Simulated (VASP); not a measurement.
Wanted: the native input for a VASP 6.6.1 run.

```yaml
Task: single point
Functional: r2SCAN
Potentials_or_basis: VASP PAW PBE potentials, release 64 (Hf_pv, B)
Cutoff: 550 eV
k_mesh: 10 × 10 × 10
Occupations: fermi-dirac, width 0.05 eV
Spin: no spin polarisation
Dipole_correction: no
Further_INCAR_settings: ALGO = Normal; EDIFF = 1e-06; NBANDS = 14
```

The system is HfB.

```xyz
2
Lattice="0.0000 2.3553 2.3553 2.3553 0.0000 2.3553 2.3553 2.3553 0.0000" Properties=species:S:1:pos:R:3 pbc="T T T"
Hf    2.3553    2.3553    2.3553
B     0.0000    0.0000    0.0000
```

These files were run (other wordings do the same):

POSCAR

```
HfB
1.0
    0.0000000000      2.3553056198      2.3553056198
    2.3553056198      0.0000000000      2.3553056198
    2.3553056198      2.3553056198      0.0000000000
Hf B
1 1
Direct
    0.5000000000      0.5000000000      0.5000000000
    0.0000000000      0.0000000000      0.0000000000
```

INCAR.step1

```
SYSTEM = HfB
ALGO     = Normal         ! electronic algorithm
EDIFF    = 1E-5           ! SCF threshold, eV
ENCUT    = 550            ! plane-wave cutoff, eV
GGA      = PE             ! functional
GGA_COMPAT= .FALSE.      
ISMEAR   = -1             ! smearing method
LASPH    = .TRUE.         ! aspherical terms in the spheres
LCHARG   = .FALSE.        ! write CHGCAR
LREAL    = .FALSE.        ! projectors in reciprocal space
LWAVE    = .TRUE.         ! write WAVECAR
NBANDS   = 14             ! bands
NELM     = 120            ! most SCF steps
PREC     = Accurate       ! precision mode
SIGMA    = 0.05           ! smearing width, eV
```

INCAR.step2

```
SYSTEM = HfB
ALGO     = Normal         ! electronic algorithm
EDIFF    = 1E-6           ! SCF threshold, eV
ENCUT    = 550            ! plane-wave cutoff, eV
GGA_COMPAT= .FALSE.      
ISIF     = 2              ! what is computed and relaxed
ISMEAR   = -1             ! smearing method
ISTART   = 1            
LASPH    = .TRUE.         ! aspherical terms in the spheres
LCHARG   = .TRUE.         ! write CHGCAR
LELF     = .TRUE.         ! ELF
LMIXTAU  = .TRUE.       
LREAL    = .FALSE.        ! projectors in reciprocal space
LVHAR    = .TRUE.       
LWAVE    = .FALSE.        ! write WAVECAR
METAGGA  = R2SCAN         ! meta-GGA
NBANDS   = 14             ! bands
NELM     = 120            ! most SCF steps
PREC     = Accurate       ! precision mode
SIGMA    = 0.05           ! smearing width, eV
```

KPOINTS

```
k-points
0
G
  10 10 10
  0 0 0
```

Potentials or basis: VASP PAW PBE potentials, release 64 (Hf_pv, B).

The run is started by

```bash
$ cat potpaw_PBE.64/Hf_pv/POTCAR potpaw_PBE.64/B/POTCAR > POTCAR
$ cp INCAR.step1 INCAR
$ mpirun -np 1 vasp_std > vasp.out
$ cp INCAR.step2 INCAR
$ mpirun -np 1 vasp_std > vasp.out
```

It gave:

The pressure is 14.7 GPa and the band gap on the k mesh is zero (an odd number of electrons rules out a gap without spin polarisation).

Caveat: the cell stands under pressure; the PAW data sets were made with another functional, which shifts forces and pressure a little; spin-orbit coupling is left out, which moves the levels of the heavy elements; an odd number of electrons without spin polarisation forces a metal; a magnetic or distorted state may lie lower.

Wall time 81 s on 1 thread of Intel Xeon 8481C, with other jobs on the host, peak memory 0.18 GiB.
